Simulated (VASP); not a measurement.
# BaBi (R-3m) in VASP: relaxation of cell and atoms with PBE

Aim: the relaxation of cell and atoms of BaBi with PBE.

Everything below comes from runs of VASP 6.6.1. Logs are shortened: lines on timing, memory, paths and dates and some standing lists are left out, and cuts for length are marked.

### 1 The cell of the first run

Symmetry: R-3m, No. 166, trigonal system. Conventional cell: a = 5.898 Å, b = 5.898 Å, c = 8.229 Å, α = 90.00°, β = 90.00°, γ = 120.00°. Within 4.8 Å of Ba (site symmetry -3m) lie 8 Bi at 3.67 to 4.11 Å and 6 Ba at 4.37 Å. Bi (site symmetry -3m) has 8 Ba at 3.67 to 4.11 Å and 6 Bi at 4.37 Å within 4.8 Å.

### 2 Relaxation of cell and atoms, PBE

Contents of INCAR:

```
PREC = Accurate ; ENCUT = 600
EDIFF = 1E-6 ; ISMEAR = 0
SIGMA = 0.1 ; LREAL = F
LASPH = T ; NELM = 100
ALGO = Fast ; ISIF = 3
LWAVE = F ; LCHARG = F
GGA = PE ; IBRION = 2
NSW = 100 ; EDIFFG = -0.01
```

Contents of KPOINTS:

```
regular mesh
0
Gamma
  12 12 12
```

Contents of POSCAR:

```
BaBi
1.0
    2.9492331773      1.7027405688      2.7430570461
   -2.9492331773      1.7027405688      2.7430570461
    0.0000000000     -3.4054811376      2.7430570461
Ba Bi
1 1
Direct
    0.0000000000      0.0000000000      0.0000000000
    0.5000000000      0.5000000000      0.5000000000
```

Potentials or basis: VASP PAW PBE potentials, release 64 (Ba_sv, Bi_d).

On the command line:

```
cat potpaw_PBE.64/Ba_sv/POTCAR potpaw_PBE.64/Bi_d/POTCAR > POTCAR
mpirun -np 1 vasp_std > vasp.out
```

OUTCAR:

```text
PREC = Accurate
   ENCUT = 600
   EDIFF = 1E-6
   ISMEAR = 0
   LREAL = F
   LASPH = T
   NELM = 100
   ISIF = 3
   GGA = PE
   IBRION = 2
   NSW = 100
   EDIFFG = -0.01

 ion  position               nearest neighbor table
   1  0.000  0.000  0.000-   2 3.67   2 3.67   2 3.67   2 3.67   2 3.67   2 3.67   2 4.11   2 4.11

   2  0.500  0.500  0.500-   1 3.67   1 3.67   1 3.67   1 3.67   1 3.67   1 3.67   1 4.11   1 4.11

  LATTYP: Found a trigonal (rhomboedric) cell.
 ALAT       =     4.3728324616
 COS(alpha) =     0.0902490020

  Lattice vectors:

 A1 = (   2.9492331773,   1.7027405688,   2.7430570461)
 A2 = (  -2.9492331773,   1.7027405688,   2.7430570461)
 A3 = (   0.0000000000,  -3.4054811376,   2.7430570461)

Analysis of symmetry for initial positions (statically):
=====================================================================
 Subroutine PRICEL returns:
 Original cell was already a primitive cell.

 Routine SETGRP: Setting up the symmetry group for a
 trigonal (rhombohedral) supercell.

 Subroutine GETGRP returns: Found 12 space group operations
 (whereof 12 operations were pure point group operations)
 out of a pool of 12 trial point group operations.

The static configuration has the point symmetry D_3d.

Analysis of symmetry for dynamics (positions and initial velocities):
=====================================================================
 Subroutine PRICEL returns:
 Original cell was already a primitive cell.

 Routine SETGRP: Setting up the symmetry group for a
 trigonal (rhombohedral) supercell.

 Subroutine GETGRP returns: Found 12 space group operations
 (whereof 12 operations were pure point group operations)
 out of a pool of 12 trial point group operations.

The dynamic configuration has the point symmetry D_3d.

 Subroutine INISYM returns: Found 12 space group operations
 (whereof 12 operations are pure point group operations),
 and found     1 'primitive' translations

----------------------------------------------------------------------------------------

                                     Primitive cell

  volume of cell :      82.6502

  direct lattice vectors                    reciprocal lattice vectors
     2.949233177  1.702740569  2.743057046     0.169535594  0.097881421  0.121518921
    -2.949233177  1.702740569  2.743057046    -0.169535594  0.097881421  0.121518921
     0.000000000 -3.405481138  2.743057046     0.000000000 -0.195762842  0.121518921

  length of vectors
     4.372832462  4.372832462  4.372832462     0.230412540  0.230412540  0.230412540

  position of ions in fractional coordinates (direct lattice)
     0.000000000  0.000000000  0.000000000
     0.500000000  0.500000000  0.500000000

  ion indices of the primitive-cell ions
   primitive index   ion index
                 1           1
                 2           2

----------------------------------------------------------------------------------------

 KPOINTS: regular mesh

Automatic generation of k-mesh.
 Grid dimensions read from file:
 generate k-points for:   12   12   12

 Generating k-lattice:

  Cartesian coordinates                     Fractional coordinates (reciprocal lattice)
     0.014127966  0.008156785  0.010126577     0.083333333  0.000000000  0.000000000
    -0.014127966  0.008156785  0.010126577     0.000000000  0.083333333  0.000000000
     0.000000000 -0.016313570  0.010126577     0.000000000  0.000000000  0.083333333

  Length of vectors
     0.019201045  0.019201045  0.019201045

  Shift w.r.t. Gamma in fractional coordinates (k-lattice)
     0.000000000  0.000000000  0.000000000

 Subroutine IBZKPT returns following result:
 ===========================================

 Found    189 irreducible k-points:

 Following reciprocal coordinates:
            Coordinates               Weight
  0.000000  0.000000  0.000000      1.000000
  0.083333  0.000000  0.000000      6.000000
  0.166667  0.000000  0.000000      6.000000
  0.250000 -0.000000  0.000000      6.000000
  0.333333 -0.000000  0.000000      6.000000
  0.416667  0.000000  0.000000      6.000000
[... 16 lines left out ...]
  0.500000  0.166667  0.000000     12.000000
 -0.416667  0.166667 -0.000000     12.000000
 [... further k-points ...]
   k-points           NKPTS =    189   k-points in BZ     NKDIM =    189   number of bands    NBANDS=     16
   number of dos      NEDOS =    301   number of ions     NIONS =      2
   total plane-waves  NPLWV =  46656
   dimension x,y,z NGX =    36 NGY =   36 NGZ =   36
   dimension x,y,z NGXF=    72 NGYF=   72 NGZF=   72
   ions per type =               1   1
   NGX,Y,Z   is equivalent  to a cutoff of  13.69, 13.69, 13.69 a.u.
   NGXF,Y,Z  is equivalent  to a cutoff of  27.37, 27.37, 27.37 a.u.
 SYSTEM =  unknown system
   PREC   = accura    normal or accurate (medium, high low for compatibility)
   ISTART =      0    job   : 0-new  1-cont  2-samecut
   ICHARG =      2    charge: 1-file 2-atom 10-const
   ISPIN  =      1    spin polarized calculation?
   LNONCOLLINEAR =      F non collinear calculations
   LSORBIT =      F    spin-orbit coupling
   LASPH  =      T    aspherical Exc in radial PAW
   ENCUT  =  600.0 eV  44.10 Ry    6.64 a.u.   8.73  8.73  8.73*2*pi/ulx,y,z
   NELM   =    100;   NELMIN=  2; NELMDL= -5     # of ELM steps
   EDIFF  = 0.1E-05   stopping-criterion for ELM
   LREAL  =      F    real-space projection
   EDIFFG = -.1E-01   stopping-criterion for IOM
   NSW    =    100    number of steps for IOM
   IBRION =      2    ionic relax: 0-MD 1-quasi-New 2-CG
   NFREE  =      1    steps in history (QN), initial steepest desc. (CG)
   ISIF   =      3    stress and relaxation
   ISYM   =      2    0-nonsym 1-usesym 2-fastsym
   POTIM  = 0.5000    time-step for ionic-motion
   TEBEG  =    0.0;   TEEND  =   0.0 temperature during run
   PSTRESS=    0.0 pullay stress
   NELECT =      25.0000    total number of electrons
   NUPDOWN=      -1.0000    fix difference up-down
   EMIN   =  10.00;   EMAX   =-10.00  energy-range for DOS
   EFERMI =   0.00;   METHOD = LEGACY
   ISMEAR =     0;   SIGMA  =   0.10  broadening in eV -4-tet -1-fermi 0-gaus
   EFERMI_NEDOS =   21; number of points for ismear=-14 and -15
   IALGO  =     68    algorithm
   IMIX   =      4    mixing-type and parameters
     AMIX     =   0.40;   BMIX     =  1.00
     AMIX_MAG =   1.60;   BMIX_MAG =  1.00
  volume/ion in A,a.u.               =      41.33       278.88
  Fermi-wavevector in a.u.,A,eV,Ry     =   1.098939  2.076694 16.431308  1.207667
  Thomas-Fermi vector in A             =   2.235325
   LORBIT       =      0    0 simple, 1 ext, 2 COOP (PROOUT), +10 PAW based schemes
   GGA     = PE    functional components
   LHFCALC =     F    Hartree Fock is set to
   AEXX    =    0.0000 exact exchange contribution
   IVDW    =     0    specifies the selected vdW correction
   LEPSILON=     F    determine dielectric tensor
   LRPA    =     F    only Hartree local field effects (RPA)
 conjugate gradient relaxation of ions
 non-spin polarized calculation
 RMM-DIIS sequential band-by-band and
 Gauss-broadening in eV      SIGMA  =   0.10
  energy-cutoff  :      600.00
  volume of cell :       82.65
 maximum number of plane-waves:      2782
   NGX = 17   NGY = 17   NGZ = 17

--------------------------------------- Ionic step        1  -------------------------------------------

 number of electron      25.0000000 magnetization

 Free energy of the ion-electron system (eV)
  ---------------------------------------------------
  ext. energy  EPLUGINS =         0.00000000
  ---------------------------------------------------
  free energy    TOTEN  =        -7.28463037 eV

  energy without entropy =       -7.27558247  energy(sigma->0) =       -7.28010642

------------------------ aborting loop because EDIFF is reached ----------------------------------------

  FORCE on cell =-STRESS in cart. coord.  units (eV):
  Direction    XX          YY          ZZ          XY          YZ          ZX
  --------------------------------------------------------------------------------------
  -------------------------------------------------------------------------------------
  Total        0.1705694      0.1705694     -0.1152389      0.0000000      0.0000000      0.0000000
  in kB        3.3064953      3.3064953     -2.2339118      0.0000000      0.0000000      0.0000000
  external PRESSURE =       1.4596930 kB  Pullay stress =       0.0000000 kB
[... 201 lines left out ...]
  energy  without entropy=       -7.2781784182  energy(sigma->0) =       -7.28467014

--------------------------------------- Ionic step        7  -------------------------------------------

 number of electron      25.0000000 magnetization

 E-fermi :   3.9383     XC(G=0):  -8.9078

 val. band max:        3.9319611172   @ k =  -0.2500  -0.2500   0.0833
 cond. band min:       3.9387903994   @ k =  -0.1667   0.4167   0.0833
 fundamental gap:      0.0068292822
 Fermi energy:         3.9383432046

 k-point     1 :       0.0000    0.0000    0.0000
  band No.  band energies     occupation
      1     -24.1956      2.00000
      2     -17.9932      2.00000
      3     -17.9857      2.00000
      4     -17.9857      2.00000
      5     -17.9574      2.00000
      6     -17.9574      2.00000
[... 8 lines left out ...]
     15       4.6625      0.00000
     16       5.9012      0.00000
[... 470 lines left out ...]
  energy  without entropy=       -7.2791895783  energy(sigma->0) =       -7.28526581

--------------------------------------- Ionic step        8  -------------------------------------------

 number of electron      24.9999998 magnetization

 Free energy of the ion-electron system (eV)
  ---------------------------------------------------
  ext. energy  EPLUGINS =         0.00000000
  ---------------------------------------------------
  free energy    TOTEN  =        -7.29192599 eV

  energy without entropy =       -7.27850637  energy(sigma->0) =       -7.28521618

 E-fermi :   3.9087     XC(G=0):  -8.8885

 val. band max:        3.9078154802   @ k =   0.1667   0.1667   0.0833
 cond. band min:       3.9090201727   @ k =  -0.2500  -0.2500   0.0833
 fundamental gap:      0.0012046925
 Fermi energy:         3.9087321782

 k-point     1 :       0.0000    0.0000    0.0000
  band No.  band energies     occupation
      1     -24.2444      2.00000
      2     -18.0187      2.00000
      3     -18.0121      2.00000
      4     -18.0121      2.00000
      5     -17.9906      2.00000
      6     -17.9906      2.00000
[... 8 lines left out ...]
     15       4.6301      0.00000
     16       5.8510      0.00000
[... 466 lines left out ...]
  FREE ENERGIE OF THE ION-ELECTRON SYSTEM (eV)
  ---------------------------------------------------
  free  energy   TOTEN  =        -7.2919259913 eV

  energy  without entropy=       -7.2785063651  energy(sigma->0) =       -7.28521618

 reached required accuracy - stopping structural energy minimisation
```

It took 41 min on 1 thread of Intel Xeon 8259CL, shared host; peak memory 0.49 GiB.

Results:

```
Free energy                           : -7.2919 eV
Relaxed volume                        : 41.01 Å³/atom
Relaxed cell                          : a = 4.346 Å, b = 4.346 Å, c = 4.346 Å, α = 88.40°, β = 88.40°, γ = 88.40°
Space group after relaxing (to 0.1 Å) : R-3m (No. 166)
Energy gained by relaxing             : 3.6 meV/atom
Ionic steps                           : 8
Pressure after relaxing               : 0.0 GPa
Band gap on the k mesh                : zero (an odd number of electrons rules out a gap without spin polarisation)
```

Step by step:
| step | energy change (eV) | largest force (eV/Å) | pressure (GPa) | volume (Å³) |
| --- | --- | --- | --- | --- |
| 1 | 0.0000 | 0.0000 | 0.15 | 82.65 |
| 2 | -0.0013 | 0.0000 | -0.03 | 83.10 |
| 3 | -0.0020 | 0.0000 | -0.25 | 83.63 |
| 4 | -0.0030 | 0.0000 | -0.21 | 83.40 |
| 5 | -0.0055 | 0.0000 | -0.07 | 82.71 |
| 6 | -0.0065 | 0.0000 | 0.28 | 81.26 |
| 7 | -0.0067 | 0.0000 | 0.18 | 81.61 |
| 8 | -0.0073 | 0.0000 | 0.00 | 82.01 |

Final structure:
```yaml
crystal:
  lattice:
    - [3.03016, 1.74946, 2.57849]
    - [-3.03016, 1.74946, 2.57849]
    - [0.00000, -3.49893, 2.57849]
  atoms:
    - { symbol: Ba, position: [0.00000, 0.00000, 0.00000] }
    - { symbol: Bi, position: [0.50000, 0.50000, 0.50000] }
```

Levels at points of the mesh, in eV from the Fermi level:
| k point | band 9 | band 10 | band 11 | band 12 | band 13 | band 14 | band 15 | band 16 |
| --- | --- | --- | --- | --- | --- | --- | --- | --- |
| (0.00, 0.00, 0.00) | -13.23 | -10.39 | 0.60 | 0.60 | 0.62 | 0.72 | 0.72 | 1.94 |
| (0.50, 0.00, 0.00) | -13.18 | -9.67 | -3.04 | -0.21 | 0.01 | 1.38 | 4.51 | 4.55 |
| (0.50, 0.50, 0.00) | -13.16 | -9.81 | -1.55 | -1.42 | 0.85 | 1.20 | 2.36 | 2.88 |
| (0.50, 0.50, 0.50) | -13.45 | -9.43 | -2.44 | -2.38 | -2.38 | 4.25 | 4.65 | 4.65 |

Caveat: spin-orbit coupling is left out, which moves the levels of the heavy elements.
